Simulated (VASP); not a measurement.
# PaTe (Fm-3m) in VASP: further runs

The runs below take PaTe through single point, with PBE.

All numbers are computed with VASP 6.6.1; they aren't measurements. Logs are shortened: lines on timing, memory, paths and dates and some standing lists are left out, and cuts for length are marked.

## (1) The cell of the first run

Symmetry: Fm-3m, No. 225, cubic system. Conventional cell: a = 6.142 Å, b = 6.142 Å, c = 6.142 Å, α = 90.00°, β = 90.00°, γ = 90.00°. Within 4.0 Å of Pa (site symmetry m-3m) lie 6 Te at 3.07 Å. Within 4.0 Å of Te (site symmetry m-3m) lie 6 Pa at 3.07 Å.

## (2) Single point, PBE, collinear spin

The input, INCAR:

```
PREC = Accurate ; ENCUT = 520
EDIFF = 1E-7 ; ISMEAR = 0
SIGMA = 0.05 ; LREAL = F
LASPH = T ; NELM = 150
ALGO = Normal ; ISIF = 2
LWAVE = F ; LCHARG = T
ISPIN = 2 ; MAGMOM = 0.71 0
LORBIT = 11 ; LMAXMIX = 6
GGA = PE ; LELF = T
LVHAR = T ; NBANDS = 20
```

The input, KPOINTS:

```
regular mesh
0
Gamma
  10 10 10
```

The input, POSCAR:

```
PaTe
1.0
    0.0000000000      3.0711137208      3.0711137208
    3.0711137208      0.0000000000      3.0711137208
    3.0711137208      3.0711137208      0.0000000000
Pa Te
1 1
Direct
    0.5000000000      0.5000000000      0.5000000000
    0.0000000000      0.0000000000      0.0000000000
```

Potentials or basis: VASP PAW PBE potentials, release 64 (Pa, Te).

On the command line:

```bash
$ cat potpaw_PBE.64/Pa/POTCAR potpaw_PBE.64/Te/POTCAR > POTCAR
$ mpirun -np 1 vasp_std > vasp.out
```

OUTCAR:

```text
PREC = Accurate
   ENCUT = 520
   EDIFF = 1E-7
   ISMEAR = 0
   LREAL = F
   LASPH = T
   NELM = 150
   ISIF = 2
   ISPIN = 2
   LORBIT = 11
   GGA = PE

 ion  position               nearest neighbor table
   1  0.500  0.500  0.500-   2 3.07   2 3.07   2 3.07   2 3.07   2 3.07   2 3.07
   2  0.000  0.000  0.000-   1 3.07   1 3.07   1 3.07   1 3.07   1 3.07   1 3.07

  LATTYP: Found a face centered cubic cell.
 ALAT       =     6.1422274416

  Lattice vectors:

 A1 = (   0.0000000000,   3.0711137208,   3.0711137208)
 A2 = (   3.0711137208,   0.0000000000,   3.0711137208)
 A3 = (   3.0711137208,   3.0711137208,   0.0000000000)

Analysis of symmetry for initial positions (statically):
=====================================================================
 Subroutine PRICEL returns:
 Original cell was already a primitive cell.

 Routine SETGRP: Setting up the symmetry group for a
 face centered cubic supercell.

 Subroutine GETGRP returns: Found 48 space group operations
 (whereof 48 operations were pure point group operations)
 out of a pool of 48 trial point group operations.

The static configuration has the point symmetry O_h .

Analysis of symmetry for dynamics (positions and initial velocities):
=====================================================================
 Subroutine PRICEL returns:
 Original cell was already a primitive cell.

 Routine SETGRP: Setting up the symmetry group for a
 face centered cubic supercell.

 Subroutine GETGRP returns: Found 48 space group operations
 (whereof 48 operations were pure point group operations)
 out of a pool of 48 trial point group operations.

The dynamic configuration has the point symmetry O_h .

Analysis of structural, dynamic, and magnetic symmetry:
=====================================================================
 Subroutine PRICEL returns:
 Original cell was already a primitive cell.

 Routine SETGRP: Setting up the symmetry group for a
 face centered cubic supercell.

 Subroutine GETGRP returns: Found 48 space group operations
 (whereof 48 operations were pure point group operations)
 out of a pool of 48 trial point group operations.

The overall configuration has the point symmetry O_h .

 Subroutine INISYM returns: Found 48 space group operations
 (whereof 48 operations are pure point group operations),
 and found     1 'primitive' translations

----------------------------------------------------------------------------------------

                                     Primitive cell

  volume of cell :      57.9319

  direct lattice vectors                    reciprocal lattice vectors
     0.000000000  3.071113721  3.071113721    -0.162807387  0.162807387  0.162807387
     3.071113721  0.000000000  3.071113721     0.162807387 -0.162807387  0.162807387
     3.071113721  3.071113721  0.000000000     0.162807387  0.162807387 -0.162807387

  length of vectors
     4.343210676  4.343210676  4.343210676     0.281990666  0.281990666  0.281990666

  position of ions in fractional coordinates (direct lattice)
     0.500000000  0.500000000  0.500000000
     0.000000000  0.000000000  0.000000000

  ion indices of the primitive-cell ions
   primitive index   ion index
                 1           1
                 2           2

----------------------------------------------------------------------------------------

 KPOINTS: regular mesh

Automatic generation of k-mesh.
 Grid dimensions read from file:
 generate k-points for:   10   10   10

 Generating k-lattice:

  Cartesian coordinates                     Fractional coordinates (reciprocal lattice)
    -0.016280739  0.016280739  0.016280739     0.100000000  0.000000000  0.000000000
     0.016280739 -0.016280739  0.016280739     0.000000000  0.100000000  0.000000000
     0.016280739  0.016280739 -0.016280739     0.000000000  0.000000000  0.100000000

  Length of vectors
     0.028199067  0.028199067  0.028199067

  Shift w.r.t. Gamma in fractional coordinates (k-lattice)
     0.000000000  0.000000000  0.000000000

 Subroutine IBZKPT returns following result:
 ===========================================

 Found     47 irreducible k-points:

 Following reciprocal coordinates:
            Coordinates               Weight
  0.000000  0.000000  0.000000      1.000000
  0.100000  0.000000  0.000000      8.000000
  0.200000  0.000000  0.000000      8.000000
  0.300000  0.000000  0.000000      8.000000
  0.400000  0.000000  0.000000      8.000000
  0.500000  0.000000  0.000000      4.000000
[... 16 lines left out ...]
  0.300000  0.300000  0.000000      6.000000
  0.400000  0.300000  0.000000     24.000000
 [... further k-points ...]
   k-points           NKPTS =     47   k-points in BZ     NKDIM =     47   number of bands    NBANDS=     20
   number of dos      NEDOS =    301   number of ions     NIONS =      2
   total plane-waves  NPLWV =  32768
   dimension x,y,z NGX =    32 NGY =   32 NGZ =   32
   dimension x,y,z NGXF=    64 NGYF=   64 NGZF=   64
   ions per type =               1   1
   NGX,Y,Z   is equivalent  to a cutoff of  12.25, 12.25, 12.25 a.u.
   NGXF,Y,Z  is equivalent  to a cutoff of  24.50, 24.50, 24.50 a.u.
 SYSTEM =  unknown system
   PREC   = accura    normal or accurate (medium, high low for compatibility)
   ISTART =      0    job   : 0-new  1-cont  2-samecut
   ICHARG =      2    charge: 1-file 2-atom 10-const
   ISPIN  =      2    spin polarized calculation?
   LNONCOLLINEAR =      F non collinear calculations
   LSORBIT =      F    spin-orbit coupling
   LASPH  =      T    aspherical Exc in radial PAW
   ENCUT  =  520.0 eV  38.22 Ry    6.18 a.u.   8.08  8.08  8.08*2*pi/ulx,y,z
   NELM   =    150;   NELMIN=  2; NELMDL= -5     # of ELM steps
   EDIFF  = 0.1E-06   stopping-criterion for ELM
   LREAL  =      F    real-space projection
   EDIFFG = 0.1E-05   stopping-criterion for IOM
   NSW    =      0    number of steps for IOM
   IBRION =     -1    ionic relax: 0-MD 1-quasi-New 2-CG
   NFREE  =      0    steps in history (QN), initial steepest desc. (CG)
   ISIF   =      2    stress and relaxation
   ISYM   =      2    0-nonsym 1-usesym 2-fastsym
   POTIM  = 0.5000    time-step for ionic-motion
   TEBEG  =    0.0;   TEEND  =   0.0 temperature during run
   PSTRESS=    0.0 pullay stress
   NELECT =      19.0000    total number of electrons
   NUPDOWN=      -1.0000    fix difference up-down
   EMIN   =  10.00;   EMAX   =-10.00  energy-range for DOS
   EFERMI =   0.00;   METHOD = LEGACY
   ISMEAR =     0;   SIGMA  =   0.05  broadening in eV -4-tet -1-fermi 0-gaus
   EFERMI_NEDOS =   21; number of points for ismear=-14 and -15
   IALGO  =     38    algorithm
   IMIX   =      4    mixing-type and parameters
     AMIX     =   0.40;   BMIX     =  1.00
     AMIX_MAG =   1.60;   BMIX_MAG =  1.00
  volume/ion in A,a.u.               =      28.97       195.47
  Fermi-wavevector in a.u.,A,eV,Ry     =   1.128981  2.133466 17.341973  1.274599
  Thomas-Fermi vector in A             =   2.265673
   LORBIT       =     11    0 simple, 1 ext, 2 COOP (PROOUT), +10 PAW based schemes
   GGA     = PE    functional components
   LHFCALC =     F    Hartree Fock is set to
   AEXX    =    0.0000 exact exchange contribution
   IVDW    =     0    specifies the selected vdW correction
   LEPSILON=     F    determine dielectric tensor
   LRPA    =     F    only Hartree local field effects (RPA)
 spin polarized calculation
 Gauss-broadening in eV      SIGMA  =   0.05
  energy-cutoff  :      520.00
  volume of cell :       57.93
 maximum number of plane-waves:      1588
   NGX = 17   NGY = 17   NGZ = 17

 number of electron      19.0000001 magnetization       0.8500827

 Free energy of the ion-electron system (eV)
  ---------------------------------------------------
  ext. energy  EPLUGINS =         0.00000000
  ---------------------------------------------------
  free energy    TOTEN  =       -13.69447336 eV

  energy without entropy =      -13.68587025  energy(sigma->0) =      -13.69017181

 E-fermi :  10.0997     XC(G=0): -10.6132

 val. band max:       10.0921541346   @ k =   0.5000   0.0000   0.0000
 cond. band min:      10.1020432074   @ k =   0.2000   0.2000   0.0000
 fundamental gap:      0.0098890728
 Fermi energy:        10.0996975132

 spin component 1

 k-point     1 :       0.0000    0.0000    0.0000
  band No.  band energies     occupation
      1     -32.5788      1.00000
      2      -9.0006      1.00000
      3      -9.0006      1.00000
      4      -9.0006      1.00000
      5      -2.9828      1.00000
      6       7.2271      1.00000
[... 12 lines left out ...]
     19      12.1385      0.00000
     20      12.1385      0.00000
[... 507 lines left out ...]
 k-point    24 :       0.4000    0.3000    0.0000
  band No.  band energies     occupation
      1     -32.5621      1.00000
      2      -9.3865      1.00000
      3      -9.1412      1.00000
      4      -9.1259      1.00000
      5      -2.1459      1.00000
      6       5.2950      1.00000
[... 12 lines left out ...]
     19      13.5718      0.00000
     20      13.7497      0.00000

 [... further k-points ...]

 spin component 2

 k-point     1 :       0.0000    0.0000    0.0000
  band No.  band energies     occupation
      1     -32.1870      1.00000
      2      -8.6885      1.00000
      3      -8.6885      1.00000
      4      -8.6885      1.00000
      5      -2.9487      1.00000
      6       7.3033      1.00000
[... 12 lines left out ...]
     19      12.3931      0.00000
     20      12.3931      0.00000
[... 507 lines left out ...]
 k-point    24 :       0.4000    0.3000    0.0000
  band No.  band energies     occupation
      1     -32.1700      1.00000
      2      -9.0848      1.00000
      3      -8.8310      1.00000
      4      -8.8153      1.00000
      5      -2.1263      1.00000
      6       5.3975      1.00000
[... 12 lines left out ...]
     19      13.8305      0.00000
     20      13.9803      0.00000

 [... further k-points ...]
[... 5 lines left out ...]
  --------------------------------------------------------------------------------------
  -------------------------------------------------------------------------------------
  Total       -0.0539941     -0.0539941     -0.0539941      0.0000000      0.0000000      0.0000000
  in kB       -1.4932718     -1.4932718     -1.4932718      0.0000000      0.0000000      0.0000000
  external PRESSURE =      -1.4932718 kB  Pullay stress =       0.0000000 kB

 VOLUME and BASIS-vectors are now :
 -----------------------------------------------------------------------------
  energy-cutoff  :      520.00
  volume of cell :       57.93
      direct lattice vectors                 reciprocal lattice vectors
     0.000000000  3.071113721  3.071113721    -0.162807387  0.162807387  0.162807387
     3.071113721  0.000000000  3.071113721     0.162807387 -0.162807387  0.162807387
     3.071113721  3.071113721  0.000000000     0.162807387  0.162807387 -0.162807387

 POSITION                                       TOTAL-FORCE (eV/Angst)
 -----------------------------------------------------------------------------------
      3.07111      3.07111      3.07111        -0.000000      0.000000     -0.000000
      0.00000      0.00000      0.00000         0.000000     -0.000000      0.000000
 -----------------------------------------------------------------------------------
    total drift:                                0.000000     -0.000000      0.000000

  FREE ENERGIE OF THE ION-ELECTRON SYSTEM (eV)
  ---------------------------------------------------
  free  energy   TOTEN  =       -13.6944733599 eV

  energy  without entropy=      -13.6858702543  energy(sigma->0) =      -13.69017181

 total charge

# of ion       s       p       d       f       tot
--------------------------------------------------
    1        2.109   5.844   1.112   1.493  10.558
    2        1.338   2.114   0.088   0.000   3.540
--------------------------------------------------
tot          3.446   7.958   1.200   1.493  14.098

 magnetization (x)

# of ion       s       p       d       f       tot
--------------------------------------------------
    1        0.008   0.010   0.076   0.613   0.707
    2       -0.004  -0.026   0.012   0.000  -0.017
--------------------------------------------------
tot          0.004  -0.015   0.089   0.613   0.690
```

Wall time 49 s (1 thread of Intel Xeon 6975P-C (Granite Rapids), shared host); peak memory 0.27 GiB.

Results:

- Free energy: -13.6945 eV
- Pressure: -0.1 GPa
- Net moment: 0.85 μB per cell
- Site moments: Pa +0.71; Te -0.02 μB
- Valence electrons inside the program's atomic spheres: Pa 10.56; Te 3.54

Caveat: spin-orbit coupling is left out, which moves the levels of the heavy elements.

## (3) Single point, PBE, non-collinear spin, typed start, spin-orbit coupling

The input, INCAR:

```
PREC = Accurate
ENCUT = 520
EDIFF = 1E-7
ISMEAR = 0
SIGMA = 0.05
LREAL = False
LASPH = True
NELM = 150
ALGO = Normal
ISIF = 2
LWAVE = False
LCHARG = False
MAGMOM = 2 0 0 0 0 0
LORBIT = 11
LSORBIT = True
GGA_COMPAT = False
LORBMOM = True
LMAXMIX = 6
GGA = PE
NBANDS = 31
```

The input, KPOINTS:

```
Automatic mesh
0
Gamma
  10 10 10
```

POSCAR is that of step 2.

Potentials or basis: VASP PAW PBE potentials, release 64 (Pa, Te).

On the command line:

```bash
$ cat potpaw_PBE.64/Pa/POTCAR potpaw_PBE.64/Te/POTCAR > POTCAR
$ mpirun -np 1 vasp_ncl > vasp.out
```

OUTCAR:

```text
PREC = Accurate
   ENCUT = 520
   EDIFF = 1E-7
   ISMEAR = 0
   LREAL = False
   LASPH = True
   NELM = 150
   ISIF = 2
   LORBIT = 11
   LSORBIT = True
   GGA = PE

 ion  position               nearest neighbor table
   1  0.500  0.500  0.500-   2 3.07   2 3.07   2 3.07   2 3.07   2 3.07   2 3.07
   2  0.000  0.000  0.000-   1 3.07   1 3.07   1 3.07   1 3.07   1 3.07   1 3.07

  LATTYP: Found a face centered cubic cell.
 ALAT       =     6.1422274416

  Lattice vectors:

 A1 = (   0.0000000000,   3.0711137208,   3.0711137208)
 A2 = (   3.0711137208,   0.0000000000,   3.0711137208)
 A3 = (   3.0711137208,   3.0711137208,   0.0000000000)

Analysis of symmetry for initial positions (statically):
=====================================================================
 Subroutine PRICEL returns:
 Original cell was already a primitive cell.

 Routine SETGRP: Setting up the symmetry group for a
 face centered cubic supercell.

 Subroutine GETGRP returns: Found 48 space group operations
 (whereof 48 operations were pure point group operations)
 out of a pool of 48 trial point group operations.

The static configuration has the point symmetry O_h .

Analysis of symmetry for dynamics (positions and initial velocities):
=====================================================================
 Subroutine PRICEL returns:
 Original cell was already a primitive cell.

 Routine SETGRP: Setting up the symmetry group for a
 face centered cubic supercell.

 Subroutine GETGRP returns: Found 48 space group operations
 (whereof 48 operations were pure point group operations)
 out of a pool of 48 trial point group operations.

The dynamic configuration has the point symmetry O_h .

Analysis of structural, dynamic, and magnetic symmetry:
[... 1033 lines left out ...]
  2         0.000   0.000   0.000   0.000
 ------------------------------------------------
            0.000  -0.000   0.000   0.000

 orbital moment (z)

 # of ion     p       d       f       tot
 ------------------------------------------------
  1         0.000  -0.000   0.000   0.000
  2         0.000   0.000   0.000   0.000
 ------------------------------------------------
            0.000  -0.000   0.000   0.000

 Spin-Orbit-Coupling matrix elements

 Ion:    1  E_soc:     -4.5153703
 l=   1
     0.0000000    -0.6713090    -0.6712458
    -0.6713090     0.0000000    -0.6712458
    -0.6712458    -0.6712458     0.0000000
 l=   2
     0.0000000    -0.0043302     0.0000000    -0.0044082    -0.0171464
    -0.0043302     0.0000000    -0.0128194    -0.0043302    -0.0042731
     0.0000000    -0.0128194     0.0000000    -0.0128471     0.0000000
    -0.0044082    -0.0043302    -0.0128471     0.0000000    -0.0042993
    -0.0171464    -0.0042731     0.0000000    -0.0042993     0.0000000
 l=   3
     0.0000000    -0.0035003     0.0000000     0.0000000     0.0000000    -0.0095544    -0.0409454
    -0.0035003     0.0000000    -0.0073494     0.0000000    -0.0061116    -0.0108498    -0.0036670
     0.0000000    -0.0073494     0.0000000    -0.0336625    -0.0057141    -0.0114167     0.0000000
     0.0000000     0.0000000    -0.0336625     0.0000000    -0.0289673     0.0000000     0.0000000
     0.0000000    -0.0061116    -0.0057141    -0.0289673     0.0000000    -0.0087936     0.0000000
    -0.0095544    -0.0108498    -0.0114167     0.0000000    -0.0087936     0.0000000    -0.0088985
    -0.0409454    -0.0036670     0.0000000     0.0000000     0.0000000    -0.0088985     0.0000000

 Ion:    2  E_soc:     -0.1994435
 l=   1
     0.0000000    -0.0337736    -0.0337962
    -0.0337736     0.0000000    -0.0337962
    -0.0337962    -0.0337962     0.0000000
 l=   2
     0.0000000    -0.0001624     0.0000000    -0.0001680     0.0006991
    -0.0001624     0.0000000     0.0005540    -0.0001624     0.0001847
     0.0000000     0.0005540     0.0000000     0.0005246     0.0000000
    -0.0001680    -0.0001624     0.0005246     0.0000000     0.0001745
     0.0006991     0.0001847     0.0000000     0.0001745     0.0000000
 l=   3
     0.0000000     0.0000000     0.0000000     0.0000000     0.0000000     0.0000000     0.0000000
     0.0000000     0.0000000     0.0000000     0.0000000     0.0000000     0.0000000     0.0000000
     0.0000000     0.0000000     0.0000000     0.0000000     0.0000000     0.0000000     0.0000000
     0.0000000     0.0000000     0.0000000     0.0000000     0.0000000     0.0000000     0.0000000
     0.0000000     0.0000000     0.0000000     0.0000000     0.0000000     0.0000000     0.0000000
     0.0000000     0.0000000     0.0000000     0.0000000     0.0000000     0.0000000     0.0000000
     0.0000000     0.0000000     0.0000000     0.0000000     0.0000000     0.0000000     0.0000000

 total charge

# of ion       s       p       d       f       tot
--------------------------------------------------
    1        2.106   5.912   1.129   1.491  10.638
    2        1.338   2.113   0.088   0.000   3.539
--------------------------------------------------
tot          3.444   8.025   1.216   1.491  14.177

 magnetization (x)

# of ion       s       p       d       f       tot
--------------------------------------------------
    1        0.004   0.007   0.045   0.381   0.437
    2       -0.002  -0.014   0.007   0.000  -0.010
--------------------------------------------------
tot          0.002  -0.007   0.051   0.381   0.427

 magnetization (y)

# of ion       s       p       d       f       tot
--------------------------------------------------
    1        0.000   0.000   0.000   0.000   0.000
    2        0.000   0.000   0.000   0.000   0.000
--------------------------------------------------
tot          0.000   0.000   0.000   0.000   0.000

 magnetization (z)

# of ion       s       p       d       f       tot
--------------------------------------------------
    1        0.000   0.000   0.000   0.000   0.000
    2        0.000   0.000   0.000   0.000   0.000
--------------------------------------------------
tot          0.000   0.000   0.000   0.000   0.000
```

OSZICAR:

```text
N       E                     dE             d eps       ncg     rms          rms(c)
DAV:   1     0.195107710981E+03    0.19511E+03   -0.73909E+03  8928   0.117E+03
DAV:   2     0.145048033475E+02   -0.18060E+03   -0.17331E+03 10611   0.305E+02
DAV:   3    -0.134408989207E+02   -0.27946E+02   -0.26450E+02 12479   0.118E+02
[... 15 lines left out ...]
DAV:  19    -0.160674480943E+02   -0.86590E-06   -0.49058E-06 16936   0.175E-02    0.113E-02
DAV:  20    -0.160674476012E+02    0.49316E-06   -0.31776E-06 16153   0.130E-02    0.995E-03
DAV:  21    -0.160674465763E+02    0.10248E-05   -0.16888E-06 15712   0.749E-03    0.581E-03
DAV:  22    -0.160674484448E+02   -0.18685E-05   -0.45036E-06 14114   0.126E-02    0.113E-03
DAV:  23    -0.160674482421E+02    0.20277E-06   -0.26790E-07 11976   0.438E-03    0.126E-03
DAV:  24    -0.160674483386E+02   -0.96551E-07   -0.35849E-08  6697   0.167E-03
   1 F= -.16067448E+02 E0= -.16062473E+02  d E =-.995068E-02  mag=     0.5176    -0.0000     0.0000
```

Wall time 7.7 min (1 thread of Intel Xeon 6975P-C (Granite Rapids), shared host); peak memory 0.59 GiB.

What came out:

```
Free energy                                           : -16.0674 eV
Pressure                                              : 0.5 GPa
Net moment                                            : 0.52 μB per cell
Valence electrons inside the program's atomic spheres : Pa 10.64; Te 3.54
```

Moments on the atoms (μB; x, y, z):
```
Pa   0.44  0.00  0.00
Te  -0.01  0.00  0.00
```
